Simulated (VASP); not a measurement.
# H2CO in VASP: notebook

H2CO is run at these levels: PBE+D3(BJ); tasks: single point.

Everything below comes from runs of VASP 6.6.1. Logs are shortened: lines on timing, memory, paths and dates and some standing lists are left out, and cuts for length are marked.

### 1 The cell of the first run

The cell holds a disordered packing, 40 atoms: a = 8.188 Å, b = 8.188 Å, c = 8.188 Å, α = 90.00°, β = 90.00°, γ = 90.00°.

### 2 Single point, PBE+D3(BJ)

INCAR reads:

```
SYSTEM = H2CO
PREC = Accurate
ENCUT = 520
EDIFF = 1E-6
ISMEAR = -1
SIGMA = 0.02
LREAL = Auto
LASPH = .TRUE.
NELM = 120
ALGO = Normal
ISIF = 2
LWAVE = .FALSE.
LCHARG = .FALSE.
GGA = PE
IVDW = 12
NBANDS = 86
GGA_COMPAT = .FALSE.
```

KPOINTS reads:

```
regular mesh
0
G
  1 1 1
  0 0 0
```

POSCAR reads:

```
H2CO
1.0
    8.1882440000      0.0000000000      0.0000000000
    0.0000000000      8.1882440000      0.0000000000
    0.0000000000      0.0000000000      8.1882440000
O C H
10 10 20
Direct
    0.0598541030      0.5594728247      0.5738837289
    0.3913659632      0.7925020310      0.2596527412
    0.5220044737      0.6751630753      0.6323089542
    0.0566910317      0.8821305276      0.8625536806
    0.8013195503      0.7007118987      0.0807010636
    0.7903648206      0.1947670343      1.1523471943
    0.1226392374      0.0110646434      0.4689650186
    0.2482583567      0.2186183020      1.0281447402
    0.5339972771      0.3277992204      0.3354931778
    0.4810921609      0.0688303866      0.7481457563
    0.1770342945      0.4942085263      0.5068730243
    0.4954053641      0.8935737626      0.2404666984
    0.6364368233      0.6403204399      0.7197636026
    0.1765580019      0.7875681282      0.8703209137
    0.8738137261      0.6053556782      0.1662016911
    0.7943339256      0.1278540307      1.0160786611
    0.1061888239      0.0745092599      0.3400240638
    0.2309286338      0.2420054898      0.8830586876
    0.4833148597      0.4214090347      0.2312705874
    0.4460052729      0.0632980649      0.6056732066
    0.2041585473      0.3657194387      0.4770131423
    0.2804752765      0.5718930701      0.4617962044
    0.6118283725      0.9033682924      0.3169910423
    0.4871740510      1.0091540995      0.1563827360
    0.6233693085      0.5464907983      0.8135199684
    0.7587829576      0.6999180777      0.7003088819
    0.2797791566      0.7717283462      0.7853087915
    0.1625012640      0.6791932434      0.9520600510
    0.8109431033      0.5219678358      0.2459257443
    1.0166160168      0.6118161599      0.1784143218
    0.8209696731      0.2212073798      0.9073862479
    0.7984007316     -0.0056666606      0.9942424774
    0.1083382469      0.2070651534      0.3183466443
    0.1158978653      0.0202241164      0.2144904329
    0.2831009921      0.3609320875      0.8252929444
    0.1870730770      0.1492627723      0.8064244300
    0.3767352316      0.5029161320      0.2431412645
    0.5196840739      0.4424636100      0.1083260343
    0.3935153862      0.1714042718      0.5477364866
    0.4703450459     -0.0442219357      0.5217846464
```

Potentials or basis: VASP PAW PBE potentials, release 64 (O, C, H).

Command:

```bash
$ cat potpaw_PBE.64/O/POTCAR potpaw_PBE.64/C/POTCAR potpaw_PBE.64/H/POTCAR > POTCAR
$ mpirun -np 1 vasp_gam > vasp.out
```

OUTCAR:

```text
SYSTEM = H2CO
   PREC = Accurate
   ENCUT = 520
   EDIFF = 1E-6
   ISMEAR = -1
   LREAL = Auto
   LASPH = .TRUE.
   NELM = 120
   ISIF = 2
   GGA = PE
   IVDW = 12
 IVDW          = 12

 ion  position               nearest neighbor table
   1  0.060  0.559  0.574-  11 1.23
   2  0.391  0.793  0.260-  12 1.20
   3  0.522  0.675  0.632-  13 1.21
   4  0.057  0.882  0.863-  14 1.25
   5  0.801  0.701  0.081-  15 1.21
   6  0.790  0.195  0.152-  16 1.24
   7  0.123  0.011  0.469-  17 1.18
   8  0.248  0.219  0.028-  18 1.21
   9  0.534  0.328  0.335-  19 1.22
  10  0.481  0.069  0.748-  20 1.20
  11  0.177  0.494  0.507-  21 1.10  22 1.12   1 1.23
  12  0.495  0.894  0.240-  23 1.14  24 1.17   2 1.20
  13  0.636  0.640  0.720-  25 1.09  26 1.13   3 1.21
  14  0.177  0.788  0.870-  27 1.10  28 1.12   4 1.25
  15  0.874  0.605  0.166-  29 1.08  30 1.17   5 1.21
  16  0.794  0.128  0.016-  32 1.11  31 1.19   6 1.24
  17  0.106  0.075  0.340-  33 1.10  34 1.12   7 1.18
[... 21 lines left out ...]
  39  0.394  0.171  0.548-  20 1.09
  40  0.470  0.956  0.522-  20 1.13

  LATTYP: Found a simple cubic cell.
 ALAT       =     8.1882440000

  Lattice vectors:

 A1 = (   8.1882440000,   0.0000000000,   0.0000000000)
 A2 = (   0.0000000000,   8.1882440000,   0.0000000000)
 A3 = (   0.0000000000,   0.0000000000,   8.1882440000)

Analysis of symmetry for initial positions (statically):
=====================================================================
 Subroutine PRICEL returns:
 Original cell was already a primitive cell.

 Routine SETGRP: Setting up the symmetry group for a
 simple cubic supercell.

 Subroutine GETGRP returns: Found  1 space group operations
 (whereof  1 operations were pure point group operations)
 out of a pool of 48 trial point group operations.

The static configuration has the point symmetry C_1 .

Analysis of symmetry for dynamics (positions and initial velocities):
=====================================================================
 Subroutine PRICEL returns:
 Original cell was already a primitive cell.

 Routine SETGRP: Setting up the symmetry group for a
 simple cubic supercell.

 Subroutine GETGRP returns: Found  1 space group operations
 (whereof  1 operations were pure point group operations)
 out of a pool of 48 trial point group operations.

[... 153 lines left out ...]
   LREAL  =      T    real-space projection
   EDIFFG = 0.1E-04   stopping-criterion for IOM
   NSW    =      0    number of steps for IOM
   IBRION =     -1    ionic relax: 0-MD 1-quasi-New 2-CG
   NFREE  =      0    steps in history (QN), initial steepest desc. (CG)
   ISIF   =      2    stress and relaxation
   ISYM   =      2    0-nonsym 1-usesym 2-fastsym
   POTIM  = 0.5000    time-step for ionic-motion
   TEBEG  =    0.0;   TEEND  =   0.0 temperature during run
   PSTRESS=    0.0 pullay stress
   NELECT =     120.0000    total number of electrons
   NUPDOWN=      -1.0000    fix difference up-down
   EMIN   =  10.00;   EMAX   =-10.00  energy-range for DOS
   EFERMI =   0.00;   METHOD = LEGACY
   ISMEAR =    -1;   SIGMA  =   0.02  broadening in eV -4-tet -1-fermi 0-gaus
   EFERMI_NEDOS =   21; number of points for ismear=-14 and -15
   IALGO  =     38    algorithm
   IMIX   =      4    mixing-type and parameters
     AMIX     =   0.40;   BMIX     =  1.00
     AMIX_MAG =   1.60;   BMIX_MAG =  1.00
  volume/ion in A,a.u.               =      13.72        92.62
  Fermi-wavevector in a.u.,A,eV,Ry     =   0.986153  1.863560 13.231645  0.972499
  Thomas-Fermi vector in A             =   2.117513
   LORBIT       =      0    0 simple, 1 ext, 2 COOP (PROOUT), +10 PAW based schemes
   GGA     = PE    functional components
   LHFCALC =     F    Hartree Fock is set to
   AEXX    =    0.0000 exact exchange contribution
   IVDW    =    12    specifies the selected vdW correction
   LEPSILON=     F    determine dielectric tensor
   LRPA    =     F    only Hartree local field effects (RPA)
 non-spin polarized calculation
  energy-cutoff  :      520.00
  volume of cell :      549.00
 maximum number of plane-waves:      7386
 NGX is ok and might be reduce to    64

 number of electron     120.0000000 magnetization

 Free energy of the ion-electron system (eV)
  ---------------------------------------------------
  ext. energy  EPLUGINS =         0.00000000
  ---------------------------------------------------
  free energy    TOTEN  =      -220.99004892 eV

  energy without entropy =     -220.99004892  energy(sigma->0) =     -220.99004892

 E-fermi :  -2.0962     XC(G=0):  -6.4474

 val. band max:       -2.6051849136   @ k =   0.0000   0.0000   0.0000
 cond. band min:       0.1416243908   @ k =   0.0000   0.0000   0.0000
 fundamental gap:      2.7468093044
 Fermi energy:        -2.0962285157

 k-point     1 :       0.0000    0.0000    0.0000
  band No.  band energies     occupation
      1     -23.8553      2.00000
      2     -23.7954      2.00000
      3     -23.7446      2.00000
      4     -23.7038      2.00000
      5     -23.5974      2.00000
      6     -23.5522      2.00000
[... 64 lines left out ...]
     71       2.5270      0.00000
     72       3.3900      0.00000
 [bands above 72 left out]

------------------------ aborting loop because EDIFF is reached ----------------------------------------

 Edisp (eV)   -1.64713

 E8    (eV) :    -0.3817

  FORCE on cell =-STRESS in cart. coord.  units (eV):
  Direction    XX          YY          ZZ          XY          YZ          ZX
  --------------------------------------------------------------------------------------
  -------------------------------------------------------------------------------------
  Total      -3.02452    -1.26464     5.72383     1.25408    -1.24701     0.11230
  in kB      -8.82663    -3.69066    16.70418     3.65985    -3.63923     0.32772
  external pressure =        1.40 kB  Pullay stress =        0.00 kB

 VOLUME and BASIS-vectors are now :
 -----------------------------------------------------------------------------
  energy-cutoff  :      520.00
  volume of cell :      549.00
      direct lattice vectors                 reciprocal lattice vectors
     8.188244000  0.000000000  0.000000000     0.122126307  0.000000000  0.000000000
     0.000000000  8.188244000  0.000000000     0.000000000  0.122126307  0.000000000
     0.000000000  0.000000000  8.188244000     0.000000000  0.000000000  0.122126307

 POSITION                                       TOTAL-FORCE (eV/Angst)
 -----------------------------------------------------------------------------------
      0.49010      4.58110      4.69910         0.212053     -1.182372     -0.163885
      3.20460      6.48920      2.12610        -0.845312     -0.922660     -0.272176
      4.27430      5.52840      5.17750        -0.590891      0.160203     -0.273758
      0.46420      7.22310      7.06280         2.572781     -0.695217     -0.077018
      6.56140      5.73760      0.66080        -0.632851      0.473438     -0.798368
      6.47170      1.59480      1.24746        -0.117454     -1.338846     -1.181084
[... 32 lines left out ...]
      3.22220      1.40350      4.48500        -0.321364      0.333593     -0.428375
      3.85130      7.82614      4.27250        -0.100345      0.336251      0.787544
 -----------------------------------------------------------------------------------
    total drift:                                0.017016      0.007682      0.016108

  FREE ENERGIE OF THE ION-ELECTRON SYSTEM (eV)
  ---------------------------------------------------
  free  energy   TOTEN  =      -222.6371784293 eV

  energy  without entropy=     -222.6371784292  energy(sigma->0) =     -222.63717843
```

stdout:

```text
POSCAR found type information on POSCAR O C H
 POSCAR found :  3 types and      40 ions
 scaLAPACK will be used
 LDA part: xc-table for (Slater+PW92), standard interpolation
 POSCAR, INCAR and KPOINTS ok, starting setup
 FFT: planning ... GRIDC
 FFT: planning ... GRID_SOFT
 FFT: planning ... GRID
 WAVECAR not read
 entering main loop
```

Wall time 2.5 min (1 thread of Intel Xeon 8481C, shared host); peak memory 0.52 GiB.

What came out:

```yaml
Free_energy: -222.6372 eV
Pressure: 0.1 GPa
Largest_force: 3.613 eV/Å
Band_gap_on_the_k_mesh: 2.75 eV
Dispersion_energy_per_atom: -0.041 eV
```

Forces in eV/Å, atoms in the order of the input:
```
O    0.212 -1.182 -0.164
O   -0.845 -0.923 -0.272
O   -0.591  0.160 -0.274
O    2.573 -0.695 -0.077
O   -0.633  0.473 -0.798
O   -0.117 -1.339 -1.181
O   -0.037 -1.343  2.260
O   -0.186  0.142  1.011
O   -0.034  0.420 -0.419
O    0.477 -0.449  1.555
C    0.819  1.874 -0.299
C    1.715  2.758 -0.097
C    0.835  0.477 -0.632
C   -3.038 -0.375 -0.149
C    2.189  0.638  0.583
C    1.245  2.821  0.209
C    0.727  1.304 -3.291
C    1.994  2.098  0.197
C   -1.459  0.041  0.927
C    0.071 -0.145 -1.646
H   -0.832 -0.659  0.432
H   -0.257  0.067  0.210
H   -0.484 -0.548 -0.372
H   -0.320 -1.328  0.398
H    0.138 -0.396  0.613
H   -0.269 -0.269  0.323
H    0.199  0.971 -0.215
H    0.327  0.188  0.379
H   -0.375 -0.949  0.583
H   -1.270 -0.263 -0.213
H   -0.612 -1.636  0.776
H   -0.299  0.068  0.038
H   -0.445  0.830  0.494
H   -0.401 -0.900  0.439
H   -0.707 -0.859  0.271
H   -1.140 -1.234 -1.393
H   -0.444  0.056  0.955
H    1.697 -0.566 -1.521
H   -0.321  0.334 -0.428
H   -0.100  0.336  0.788
```

Stress tensor (GPa, compression positive):
```
-0.88  0.37  0.03
 0.37 -0.37 -0.36
 0.03 -0.36  1.67
```

Levels at points of the mesh, in eV from the valence-band top:
| k point | band 56 | band 57 | band 58 | band 59 | band 60 | band 61 | band 62 | band 63 | band 64 | band 65 |
| --- | --- | --- | --- | --- | --- | --- | --- | --- | --- | --- |
| (0.00, 0.00, 0.00) | -0.34 | -0.27 | -0.21 | -0.11 | 0.00 | 2.75 | 2.83 | 3.01 | 3.08 | 3.17 |

Caveat: the k points lie up to 0.77 Å⁻¹ apart.

### 3 Single point, PBE+D3(BJ)

INCAR reads:

```
PREC = Accurate
ENCUT = 520
EDIFF = 1E-6
ISMEAR = -1
SIGMA = 0.02
LREAL = Auto
LASPH = True
NELM = 120
ALGO = Normal
ISIF = 2
LWAVE = False
LCHARG = False
GGA = PE
IVDW = 12
NBANDS = 86
GGA_COMPAT = False
```

KPOINTS reads:

```
regular mesh
0
Gamma
  1 1 1
```

POSCAR reads:

```
H2CO
1.0
    8.1882440000      0.0000000000      0.0000000000
    0.0000000000      8.1882440000      0.0000000000
    0.0000000000      0.0000000000      8.1882440000
O C H
10 10 20
Direct
    0.0518792552      0.5354750054      0.5923125886
    0.4044456907      0.7900839301      0.2230392744
    0.5431811754      0.6580165418      0.6127809577
    0.0759381377      0.8931585331      0.8837059570
    0.7800085098      0.6814892180      0.0908009092
    0.8008188325      0.1467103325      1.1491230598
    0.1230056163      0.0267212360      0.4650081263
    0.2391721595      0.2306843812      1.0066016596
    0.5378076178      0.3655240367      0.3105916238
    0.5018292078      0.0544927582      0.7604560880
    0.1645041354      0.4755842645      0.5165576404
    0.4972616839      0.9054200144      0.2077246355
    0.6467442836      0.6311731795      0.7105430664
    0.1639179292      0.7783720172      0.8504631762
    0.8680860023      0.5777673455      0.1544165025
    0.7998418220      0.1200501597      1.0065161712
    0.1031845167      0.0924129765      0.3281655994
    0.2661864986      0.2208776387      0.8584380241
    0.4597566951      0.4262818744      0.1964401647
    0.4565691985      0.0403383192      0.6208657192
    0.1724911959      0.3408911605      0.4950145599
    0.2700334773      0.5465152235      0.4697099891
    0.6301228933      0.8978237581      0.2150522139
    0.4430498163      1.0291583885      0.2148323865
    0.6417981682      0.5218212843      0.7803260382
    0.7358720624      0.7290329892      0.7447750702
    0.2897446632      0.7832326443      0.8119323264
    0.1396392193      0.6413829388      0.8730565430
    0.8071327625      0.4758895802      0.2166764938
    1.0112546719      0.5913477908      0.1380760026
    0.7531651475      0.2126585383      0.9058352438
    0.8227893551     -0.0113333213      0.9637475385
    0.0272341664      0.2029494969      0.3315729233
    0.1541356120      0.0591579831      0.2130249172
    0.3437000656      0.3154034003      0.8017225671
    0.2077734860      0.1382714047      0.7700063652
    0.3214364399      0.4135685258      0.1802584290
    0.5147257458      0.4953565136      0.0990200097
    0.3952495798      0.1437670885      0.5597170773
    0.4803105525     -0.0719079695      0.5539038651
```

Potentials or basis: VASP PAW PBE potentials, release 64 (O, C, H).

Command:

```bash
$ cat potpaw_PBE.64/O/POTCAR potpaw_PBE.64/C/POTCAR potpaw_PBE.64/H/POTCAR > POTCAR
$ mpirun -np 1 vasp_gam > vasp.out
```

Run time: 86 s. Hardware: 1 thread of Intel Xeon 8481C, shared host; peak memory 0.52 GiB.

The run converged. Its results:

- Free energy: -223.0298 eV
- Pressure: 0.5 GPa
- Largest force: 3.831 eV/Å
- Band gap on the k mesh: 2.64 eV
- Dispersion energy per atom: -0.041 eV

Forces on the atoms (eV/Å):
```
O   -0.322  0.206  0.146
O    0.068 -0.599 -0.486
O   -2.154  0.465 -2.351
O    0.136 -0.383 -0.329
O    0.468 -0.365  0.200
O    0.234  1.140  2.332
O    0.278  0.186 -1.986
O   -0.086 -0.677 -1.109
O   -0.727  0.478 -0.952
O    0.430 -0.122  1.539
C    0.574 -0.393 -0.104
C   -0.878  0.390  1.253
C    1.481  1.468  1.504
C   -0.240 -1.644  1.049
C    0.655  1.246 -1.086
C   -1.064 -1.462 -3.377
C   -0.734  0.153  3.558
C   -0.140  1.133  0.808
C   -0.987 -0.783  1.408
C    0.001  0.462 -0.876
H   -0.110  0.115  0.018
H   -0.072  0.233 -0.013
H    0.504 -0.299 -0.367
H    0.180  0.419 -0.442
H    0.455 -1.550  0.930
H    0.270 -0.423 -0.038
H    1.003  0.930 -0.703
H   -0.823  0.965 -0.027
H    0.420 -0.527  0.413
H   -1.515 -0.486  0.524
H    0.769 -0.680  1.073
H    0.054  1.062 -0.146
H   -0.214  0.328 -0.563
H    0.600 -0.832 -0.981
H    0.295  0.162 -0.204
H   -0.372 -0.425  0.370
H    0.914  0.090  0.514
H    0.801  0.506 -0.723
H   -0.177  0.003 -0.297
H    0.024 -0.490 -0.482
```

Stress tensor (GPa, compression positive):
```
 0.23  0.18 -0.08
 0.18  0.18  0.46
-0.08  0.46  0.95
```

Levels at points of the mesh, in eV from the valence-band top:
```
           k point  band 57  band 58  band 59  band 60  band 61  band 62  band 63  band 64
(0.00, 0.00, 0.00)    -0.32    -0.20    -0.14     0.00     2.64     2.87     2.96     3.07
```

Caveat: the k points lie up to 0.77 Å⁻¹ apart.

(Continued in part 2 of 2.)
